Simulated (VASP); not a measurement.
# ScAl3 (I4/mmm) in VASP: notebook

ScAl3 is run at these levels: LDA, PBEsol, BLYP; tasks: single point.

Program: VASP 6.6.1. These are calculated values, not measurements. Logs are shortened: lines on timing, memory, paths and dates and some standing lists are left out, and cuts for length are marked.

### Step 1. The cell of the first run

It takes space group I4/mmm (No. 139, tetragonal). Conventional cell: a = 4.026 Å, b = 4.026 Å, c = 8.846 Å, α = 90.00°, β = 90.00°, γ = 90.00°. Sc (site symmetry 4/mmm) has 12 Al at 2.85 to 2.99 Å within 3.8 Å. Within 3.8 Å of Al (site symmetry -4m2) lie 8 Al at 2.85 to 2.99 Å and 4 Sc at 2.99 Å. Within 3.8 Å of Al (site symmetry 4/mmm) lie 4 Sc at 2.85 Å and 8 Al at 2.99 Å.

### Step 2. Single point, LDA

INCAR reads:

```
SYSTEM = ScAl3
  PREC = Accurate
  ENCUT = 500
  EDIFF = 1E-6
  ISMEAR = -1
  SIGMA = 0.15
  LREAL = .False.
  LASPH = .True.
  NELM = 120
  ALGO = Normal
  ISIF = 2
  LWAVE = .False.
  LCHARG = .True.
  LELF = .True.
  LVHAR = .True.
  NBANDS = 18
  GGA_COMPAT = .False.
```

KPOINTS reads:

```
regular mesh
0
Gamma
  7 7 7
  0 0 0
```

POSCAR reads:

```
ScAl3
1.0
   -2.0128000000      2.0128000000      4.4232000000
    2.0128000000     -2.0128000000      4.4232000000
    2.0128000000      2.0128000000     -4.4232000000
Sc Al
1 3
Direct
    0.0000000000      0.0000000000      0.0000000000
    0.7500000000      0.2500000000      0.5000000000
    0.2500000000      0.7500000000      0.5000000000
    0.5000000000      0.5000000000      0.0000000000
```

Potentials or basis: VASP PAW LDA potentials, release 64 (Sc_sv, Al).

On the command line:

```bash
$ cat potpaw_LDA.64/Sc_sv/POTCAR potpaw_LDA.64/Al/POTCAR > POTCAR
$ mpirun -np 1 vasp_std > vasp.out
```

OUTCAR:

```text
SYSTEM = ScAl3
   PREC = Accurate
   ENCUT = 500
   EDIFF = 1E-6
   ISMEAR = -1
   LREAL = .False.
   LASPH = .True.
   NELM = 120
   ISIF = 2

 ion  position               nearest neighbor table
   1  0.000  0.000  0.000-   4 2.85   4 2.85   4 2.85   4 2.85   2 2.99   2 2.99   3 2.99   3 2.99
                             3 2.99   2 2.99   3 2.99   2 2.99
   2  0.750  0.250  0.500-   3 2.85   3 2.85   3 2.85   3 2.85   4 2.99   4 2.99   1 2.99   1 2.99
                             4 2.99   1 2.99   4 2.99   1 2.99
   3  0.250  0.750  0.500-   2 2.85   2 2.85   2 2.85   2 2.85   1 2.99   1 2.99   4 2.99   4 2.99
                             4 2.99   1 2.99   4 2.99   1 2.99
   4  0.500  0.500  0.000-   1 2.85   1 2.85   1 2.85   1 2.85   3 2.99   3 2.99   2 2.99   2 2.99
                             3 2.99   2 2.99   3 2.99   2 2.99

  LATTYP: Found a body centered tetragonal cell.
 ALAT       =     4.0256000000
 C/A-ratio  =     2.1975357711

  Lattice vectors:

 A1 = (  -2.0128000000,   2.0128000000,   4.4232000000)
 A2 = (   2.0128000000,  -2.0128000000,   4.4232000000)
 A3 = (   2.0128000000,   2.0128000000,  -4.4232000000)

Analysis of symmetry for initial positions (statically):
=====================================================================
 Subroutine PRICEL returns:
 Original cell was already a primitive cell.

 Routine SETGRP: Setting up the symmetry group for a
 body centered tetragonal supercell.

 Subroutine GETGRP returns: Found 16 space group operations
 (whereof 16 operations were pure point group operations)
 out of a pool of 16 trial point group operations.

The static configuration has the point symmetry D_4h.

Analysis of symmetry for dynamics (positions and initial velocities):
=====================================================================
 Subroutine PRICEL returns:
 Original cell was already a primitive cell.

 Routine SETGRP: Setting up the symmetry group for a
 body centered tetragonal supercell.

 Subroutine GETGRP returns: Found 16 space group operations
 (whereof 16 operations were pure point group operations)
 out of a pool of 16 trial point group operations.

The dynamic configuration has the point symmetry D_4h.

 Subroutine INISYM returns: Found 16 space group operations
 (whereof 16 operations are pure point group operations),
 and found     1 'primitive' translations

----------------------------------------------------------------------------------------

                                     Primitive cell

  volume of cell :      71.6800

  direct lattice vectors                    reciprocal lattice vectors
    -2.012800000  2.012800000  4.423200000     0.000000000  0.248410175  0.113040333
     2.012800000 -2.012800000  4.423200000     0.248410175  0.000000000  0.113040333
     2.012800000  2.012800000 -4.423200000     0.248410175  0.248410175  0.000000000

  length of vectors
     5.259983452  5.259983452  5.259983452     0.272920743  0.272920743  0.351305038

  position of ions in fractional coordinates (direct lattice)
     0.000000000  0.000000000  0.000000000
     0.750000000  0.250000000  0.500000000
     0.250000000  0.750000000  0.500000000
     0.500000000  0.500000000  0.000000000

  ion indices of the primitive-cell ions
   primitive index   ion index
                 1           1
                 2           2
                 3           3
                 4           4

----------------------------------------------------------------------------------------

 KPOINTS: regular mesh

Automatic generation of k-mesh.
 Grid dimensions read from file:
 generate k-points for:    7    7    7

 Generating k-lattice:

  Cartesian coordinates                     Fractional coordinates (reciprocal lattice)
     0.000000000  0.035487168  0.016148619     0.142857143  0.000000000 -0.000000000
     0.035487168  0.000000000  0.016148619     0.000000000  0.142857143 -0.000000000
     0.035487168  0.035487168  0.000000000     0.000000000  0.000000000  0.142857143

  Length of vectors
     0.038988678  0.038988678  0.050186434

  Shift w.r.t. Gamma in fractional coordinates (k-lattice)
     0.000000000  0.000000000  0.000000000

 Subroutine IBZKPT returns following result:
 ===========================================

 Found     40 irreducible k-points:

 Following reciprocal coordinates:
            Coordinates               Weight
  0.000000  0.000000  0.000000      1.000000
  0.142857  0.000000 -0.000000      8.000000
  0.285714  0.000000 -0.000000      8.000000
  0.428571  0.000000 -0.000000      8.000000
  0.142857  0.142857 -0.000000      8.000000
  0.285714  0.142857  0.000000     16.000000
[... 16 lines left out ...]
 -0.142857  0.285714  0.142857      8.000000
 -0.428571  0.428571  0.142857      8.000000
 [... further k-points ...]
   k-points           NKPTS =     40   k-points in BZ     NKDIM =     40   number of bands    NBANDS=     18
   number of dos      NEDOS =    301   number of ions     NIONS =      4
   total plane-waves  NPLWV =  64000
   dimension x,y,z NGX =    40 NGY =   40 NGZ =   40
   dimension x,y,z NGXF=    80 NGYF=   80 NGZF=   80
   ions per type =               1   3
   NGX,Y,Z   is equivalent  to a cutoff of  12.64, 12.64, 12.64 a.u.
   NGXF,Y,Z  is equivalent  to a cutoff of  25.28, 25.28, 25.28 a.u.
 SYSTEM =  ScAl3
   PREC   = accura    normal or accurate (medium, high low for compatibility)
   ISTART =      0    job   : 0-new  1-cont  2-samecut
   ICHARG =      2    charge: 1-file 2-atom 10-const
   ISPIN  =      1    spin polarized calculation?
   LNONCOLLINEAR =      F non collinear calculations
   LSORBIT =      F    spin-orbit coupling
   LASPH  =      T    aspherical Exc in radial PAW
   ENCUT  =  500.0 eV  36.75 Ry    6.06 a.u.   9.59  9.59  9.59*2*pi/ulx,y,z
   NELM   =    120;   NELMIN=  2; NELMDL= -5     # of ELM steps
   EDIFF  = 0.1E-05   stopping-criterion for ELM
   LREAL  =      F    real-space projection
   EDIFFG = 0.1E-04   stopping-criterion for IOM
   NSW    =      0    number of steps for IOM
   IBRION =     -1    ionic relax: 0-MD 1-quasi-New 2-CG
   NFREE  =      0    steps in history (QN), initial steepest desc. (CG)
   ISIF   =      2    stress and relaxation
   ISYM   =      2    0-nonsym 1-usesym 2-fastsym
   POTIM  = 0.5000    time-step for ionic-motion
   TEBEG  =    0.0;   TEEND  =   0.0 temperature during run
   PSTRESS=    0.0 pullay stress
   NELECT =      20.0000    total number of electrons
   NUPDOWN=      -1.0000    fix difference up-down
   EMIN   =  10.00;   EMAX   =-10.00  energy-range for DOS
   EFERMI =   0.00;   METHOD = LEGACY
   ISMEAR =    -1;   SIGMA  =   0.15  broadening in eV -4-tet -1-fermi 0-gaus
   EFERMI_NEDOS =   21; number of points for ismear=-14 and -15
   IALGO  =     38    algorithm
   IMIX   =      4    mixing-type and parameters
     AMIX     =   0.40;   BMIX     =  1.00
     AMIX_MAG =   1.60;   BMIX_MAG =  1.00
  volume/ion in A,a.u.               =      17.92       120.93
  Fermi-wavevector in a.u.,A,eV,Ry     =   1.069758  2.021550 15.570266  1.144382
  Thomas-Fermi vector in A             =   2.205447
   LORBIT       =      0    0 simple, 1 ext, 2 COOP (PROOUT), +10 PAW based schemes
   GGA     = CA    functional components
   LHFCALC =     F    Hartree Fock is set to
   AEXX    =    0.0000 exact exchange contribution
   IVDW    =     0    specifies the selected vdW correction
   LEPSILON=     F    determine dielectric tensor
   LRPA    =     F    only Hartree local field effects (RPA)
 non-spin polarized calculation
  energy-cutoff  :      500.00
  volume of cell :       71.68
 maximum number of plane-waves:      1848
   NGX = 19   NGY = 19   NGZ = 19

 number of electron      19.9999999 magnetization

 Free energy of the ion-electron system (eV)
  ---------------------------------------------------
  ext. energy  EPLUGINS =         0.00000000
  ---------------------------------------------------
  free energy    TOTEN  =       -20.88977147 eV

  energy without entropy =      -20.72919234  energy(sigma->0) =      -20.80948191

 E-fermi :   6.2484     XC(G=0): -10.4209

 val. band max:        6.2460351894   @ k =  -0.2857   0.4286   0.1429
 cond. band min:       6.2584100814   @ k =  -0.1429   0.1429   0.1429
 fundamental gap:      0.0123748920
 Fermi energy:         6.2484292340

 k-point     1 :       0.0000    0.0000    0.0000
  band No.  band energies     occupation
      1     -41.9996      2.00000
      2     -21.0390      2.00000
      3     -21.0235      2.00000
      4     -21.0235      2.00000
      5      -3.0941      2.00000
      6       3.6940      2.00000
[... 10 lines left out ...]
     17      10.6881      0.00000
     18      10.7583      0.00000

 k-point     2 :       0.1429    0.0000   -0.0000
  band No.  band energies     occupation
      1     -41.9993      2.00000
      2     -21.0388      2.00000
      3     -21.0303      2.00000
      4     -21.0230      2.00000
      5      -2.8612      2.00000
      6       3.0677      2.00000
[... 10 lines left out ...]
     17      10.7545      0.00000
     18      11.2182      0.00000

 k-point     3 :       0.2857    0.0000   -0.0000
  band No.  band energies     occupation
      1     -41.9986      2.00000
      2     -21.0456      2.00000
      3     -21.0382      2.00000
      4     -21.0219      2.00000
      5      -2.1786      2.00000
      6       1.9201      2.00000
[... 10 lines left out ...]
     17      11.1100      0.00000
     18      11.4562      0.00000

 k-point     4 :       0.4286    0.0000   -0.0000
  band No.  band energies     occupation
      1     -41.9980      2.00000
      2     -21.0578      2.00000
      3     -21.0378      2.00000
      4     -21.0210      2.00000
      5      -1.1014      2.00000
      6       0.3648      2.00000
[... 10 lines left out ...]
     17      11.1675      0.00000
     18      11.5502      0.00000

 k-point     5 :       0.1429    0.1429   -0.0000
  band No.  band energies     occupation
      1     -41.9990      2.00000
      2     -21.0389      2.00000
      3     -21.0302      2.00000
      4     -21.0293      2.00000
      5      -2.5547      2.00000
      6       2.4302      2.00000
[... 10 lines left out ...]
     17      10.9726      0.00000
     18      11.0720      0.00000

 k-point     6 :       0.2857    0.1429    0.0000
  band No.  band energies     occupation
      1     -41.9983      2.00000
      2     -21.0449      2.00000
      3     -21.0382      2.00000
      4     -21.0284      2.00000
      5      -1.8129      2.00000
      6       1.6997      2.00000
[... 10 lines left out ...]
     17      11.0855      0.00000
     18      11.9089      0.00000

 k-point     7 :       0.4286    0.1429    0.0000
  band No.  band energies     occupation
      1     -41.9978      2.00000
      2     -21.0569      2.00000
      3     -21.0374      2.00000
      4     -21.0274      2.00000
      5      -0.7101      2.00000
      6       0.3142      2.00000
[... 10 lines left out ...]
     17      11.1733      0.00000
     18      11.8633      0.00000

 k-point     8 :      -0.4286    0.1429    0.0000
  band No.  band energies     occupation
      1     -41.9978      2.00000
      2     -21.0568      2.00000
      3     -21.0369      2.00000
      4     -21.0273      2.00000
      5      -1.1005      2.00000
      6       0.7871      2.00000
[... 10 lines left out ...]
     17      11.0038      0.00000
     18      12.0038      0.00000
[... 229 lines left out ...]
     17      10.4629      0.00000
     18      11.1548      0.00000

 k-point    20 :       0.2857    0.2857    0.1429
  band No.  band energies     occupation
      1     -41.9966      2.00000
      2     -21.0529      2.00000
      3     -21.0528      2.00000
      4     -21.0345      2.00000
      5       0.4756      2.00000
      6       1.5109      2.00000
[... 10 lines left out ...]
     17      10.7652      0.00000
     18      13.2710      0.00000

 k-point    21 :       0.4286    0.2857    0.1429
  band No.  band energies     occupation
      1     -41.9966      2.00000
      2     -21.0534      2.00000
      3     -21.0523      2.00000
      4     -21.0344      2.00000
      5       0.1809      2.00000
      6       1.8941      2.00000
[... 10 lines left out ...]
     17      10.5097      0.00000
     18      12.3672      0.00000

 k-point    22 :      -0.2857    0.2857    0.1429
  band No.  band energies     occupation
      1     -41.9978      2.00000
      2     -21.0567      2.00000
      3     -21.0368      2.00000
      4     -21.0273      2.00000
      5      -1.2382      2.00000
      6       1.1554      2.00000
[... 10 lines left out ...]
     17      10.4383      0.00000
     18      11.9799      0.00000

 k-point    23 :      -0.1429    0.2857    0.1429
  band No.  band energies     occupation
      1     -41.9981      2.00000
      2     -21.0577      2.00000
      3     -21.0375      2.00000
      4     -21.0210      2.00000
      5      -1.3764      2.00000
      6       0.8739      2.00000
[... 10 lines left out ...]
     17      10.5465      0.00000
     18      11.5393      0.00000

 k-point    24 :      -0.4286    0.4286    0.1429
  band No.  band energies     occupation
      1     -41.9971      2.00000
      2     -21.0546      2.00000
      3     -21.0416      2.00000
      4     -21.0361      2.00000
      5       0.3182      2.00000
      6       0.5292      2.00000
[... 10 lines left out ...]
     17      10.9925      0.00000
     18      12.4275      0.00000

 [... further k-points ...]
[... 5 lines left out ...]
  --------------------------------------------------------------------------------------
  -------------------------------------------------------------------------------------
  Total       -1.9651567     -1.9651567     -2.0791821      0.0000000      0.0000000      0.0000000
  in kB      -43.9248153    -43.9248153    -46.4734916      0.0000000      0.0000000      0.0000000
  external PRESSURE =     -44.7743741 kB  Pullay stress =       0.0000000 kB

 VOLUME and BASIS-vectors are now :
 -----------------------------------------------------------------------------
  energy-cutoff  :      500.00
  volume of cell :       71.68
      direct lattice vectors                 reciprocal lattice vectors
    -2.012800000  2.012800000  4.423200000     0.000000000  0.248410175  0.113040333
     2.012800000 -2.012800000  4.423200000     0.248410175  0.000000000  0.113040333
     2.012800000  2.012800000 -4.423200000     0.248410175  0.248410175  0.000000000

 POSITION                                       TOTAL-FORCE (eV/Angst)
 -----------------------------------------------------------------------------------
      0.00000      0.00000      0.00000         0.000000      0.000000     -0.000000
      0.00000      2.01280      2.21160         0.000000     -0.000000      0.000000
      2.01280      0.00000      2.21160        -0.000000      0.000000     -0.000000
      0.00000      0.00000      4.42320         0.000000      0.000000     -0.000000
 -----------------------------------------------------------------------------------
    total drift:                               -0.000000     -0.000000      0.000000

  FREE ENERGIE OF THE ION-ELECTRON SYSTEM (eV)
  ---------------------------------------------------
  free  energy   TOTEN  =       -20.8897714737 eV

  energy  without entropy=      -20.7291923416  energy(sigma->0) =      -20.80948191
```

Wall time 87 s (1 thread of Intel Xeon (Emerald Rapids), shared host); peak memory 0.22 GiB.

Results:

| Property | Result |
| --- | --- |
| Free energy | -20.8898 eV |
| Pressure | -4.5 GPa |
| Band gap on the k mesh | zero (bands 10 and 11 overlap by 2.09 eV) |

Stress tensor (GPa, compression positive):
```
-4.39  0.00  0.00
 0.00 -4.39  0.00
 0.00  0.00 -4.65
```

Levels at points of the mesh, in eV from the Fermi level:
```csv
k point,band 8,band 9,band 10,band 11,band 12,band 13
"(0.00, 0.00, 0.00)",-0.98,-0.98,-0.86,1.35,1.63,1.63
```

Caveat: the cell stands under tension.

### Step 3. Single point, PBEsol

INCAR reads:

```
PREC = Accurate ; ENCUT = 500
EDIFF = 1E-6 ; ISMEAR = -1
SIGMA = 0.15 ; LREAL = F
LASPH = T ; NELM = 120
ALGO = Normal ; ISIF = 2
LWAVE = F ; LCHARG = T
GGA = PS ; LELF = T
LVHAR = T ; NBANDS = 18
GGA_COMPAT = F
```

KPOINTS reads:

```
regular mesh
0
Gamma
  7 7 7
```

POSCAR is that of step 2.

Potentials or basis: VASP PAW PBE potentials, release 64 (Sc_sv, Al).

On the command line:

```bash
$ cat potpaw_PBE.64/Sc_sv/POTCAR potpaw_PBE.64/Al/POTCAR > POTCAR
$ mpirun -np 1 vasp_std > vasp.out
```

It took 51 s on 1 thread of Intel Xeon 8481C, shared host; peak memory 0.26 GiB.

The run converged. Its results:

```yaml
Free_energy: -20.4391 eV
Pressure: -2.2 GPa
Band_gap_on_the_k_mesh: zero (bands 10 and 11 overlap by 2.11 eV)
```

Stress tensor (GPa, compression positive):
```
-2.04  0.00  0.00
 0.00 -2.04  0.00
 0.00  0.00 -2.61
```

Levels at points of the mesh, in eV from the Fermi level:
```csv
k point,band 6,band 7,band 8,band 9,band 10,band 11,band 12,band 13,band 14,band 15
"(0.00, 0.00, 0.00)",-2.54,-2.23,-0.99,-0.99,-0.87,1.45,1.60,1.60,1.75,2.30
```

Caveat: the PAW data sets were made with another functional, which shifts forces and pressure a little.

### Step 4. Single point, BLYP

INCAR reads:

```
PREC     = Accurate       # precision mode
ENCUT    = 500            # plane-wave cutoff, eV
EDIFF    = 1E-6           # SCF threshold, eV
ISMEAR   = -1             # smearing method
SIGMA    = 0.15           # smearing width, eV
LREAL    = F              # projectors in reciprocal space
LASPH    = T              # aspherical terms in the spheres
NELM     = 120            # most SCF steps
ALGO     = Normal         # electronic algorithm
ISIF     = 2              # what is computed and relaxed
LWAVE    = F              # write WAVECAR
LCHARG   = F              # write CHGCAR
GGA      = B5             # functional
ALDAX    = 1.0          
AGGAX    = 1.0          
AGGAC    = 1.0          
ALDAC    = 0.0          
NBANDS   = 18             # bands
GGA_COMPAT= F
```

KPOINTS reads:

```
Automatic mesh
0
Gamma
  7 7 7
```

POSCAR is that of step 3.

On the command line:

```bash
$ cat potpaw_PBE.64/Sc_sv/POTCAR potpaw_PBE.64/Al/POTCAR > POTCAR
$ mpirun -np 1 vasp_std > vasp.out
```

It took 98 s on 1 thread of Intel Xeon 8481C, shared host; peak memory 0.26 GiB.

Results (log left out):

```yaml
Free_energy: -15.0257 eV
Pressure: 2.7 GPa
Band_gap_on_the_k_mesh: zero (bands 10 and 11 overlap by 2.10 eV)
```

Stress tensor (GPa, compression positive):
```
2.75 0.00 0.00
0.00 2.75 0.00
0.00 0.00 2.60
```

Levels at points of the mesh, in eV from the Fermi level:
```csv
k point,band 6,band 7,band 8,band 9,band 10,band 11,band 12,band 13,band 14,band 15
"(0.00, 0.00, 0.00)",-2.57,-2.16,-1.00,-1.00,-0.80,1.25,1.61,1.61,1.66,2.57
```

Caveat: the PAW data sets were made with another functional, which shifts forces and pressure a little.

### Step 5. The runs side by side

| level | potentials or basis | gap on the mesh (eV) | pressure (GPa) |
| --- | --- | --- | --- |
| LDA | VASP PAW LDA potentials, release 64 (Sc_sv, Al) | none | -4.5 |
| PBEsol | VASP PAW PBE potentials, release 64 (Sc_sv, Al) | none | -2.2 |
| BLYP | VASP PAW PBE potentials, release 64 (Sc_sv, Al) | none | 2.7 |

Alike in all rows: task single point; no spin polarisation; cell as given; k mesh 7 × 7 × 7; cutoff (eV) 500; smearing fermi-dirac 0.15 eV.

Caveats: the PAW data sets were made with another functional, which shifts forces and pressure a little (at least some runs); the cell stands under tension (at least some runs).

Total energies depend on the potentials used, so only differences within one code and one set of settings carry meaning.

The gap in the log of VASP goes by the Fermi energy; the results here count the filled bands.